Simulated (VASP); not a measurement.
Set up this calculation in VASP 6.6.1, as the native input.

| Quantity | Value |
| --- | --- |
| Task | single point |
| Functional | PBE |
| Potentials or basis | VASP PAW PBE potentials, release 64 (Sn_d, O) |
| Cutoff | 520 eV |
| k mesh | 6 × 6 × 2 |
| Occupations | gaussian, width 0.02 eV |
| Spin | no spin polarisation |
| Dipole correction | no |
| Further INCAR settings | ALGO = Normal; EDIFF = 1e-07; NBANDS = 50 |

The structure of SnO lies in POSCAR:

```
SnO
1.0
    2.7369120000     -2.7377960000      0.0000000000
    2.7369120000      2.7377960000      0.0000000000
    0.0000000000      0.0000000000     10.2219600000
Sn O
4 4
Direct
    0.7365470000      0.2634530000      0.8638580000
    0.2634530000      0.7365470000      0.1361420000
    0.7634530000      0.2365470000      0.3638580000
    0.2365470000      0.7634530000      0.6361420000
    0.2619440000      0.2380560000      0.2500000000
    0.7380560000      0.7619440000      0.7500000000
    0.2380560000      0.2619440000      0.7500000000
    0.7619440000      0.7380560000      0.2500000000
```

One way to write it, as run:

INCAR

```
SYSTEM = SnO
PREC = Accurate
ENCUT = 520
EDIFF = 1E-7
ISMEAR = 0
SIGMA = 0.02
LREAL = .False.
LASPH = .True.
NELM = 100
ALGO = Normal
ISIF = 2
LWAVE = .False.
LCHARG = .False.
GGA = PE
NBANDS = 50
```

KPOINTS

```
Automatic mesh
0
Gamma
  6 6 2
  0 0 0
```

Potentials or basis: VASP PAW PBE potentials, release 64 (Sn_d, O).

Run with:

```sh
$ cat potpaw_PBE.64/Sn_d/POTCAR potpaw_PBE.64/O/POTCAR > POTCAR
$ mpirun -np 1 vasp_std > vasp.out
```

Results of the run:

```yaml
Pressure: -0.2 GPa
Largest_force: 0.050 eV/Å
Band_gap_on_the_k_mesh: 0.54 eV
```

Caveat: semilocal functionals underestimate gaps, and a narrow one can read as zero; spin-orbit coupling is left out, which moves the levels of the heavy elements.

Run time: 3.9 min on 1 thread of Intel(R) Xeon(R) Platinum 8488C (Sapphire Rapids), on a shared host, peak memory 0.33 GiB.
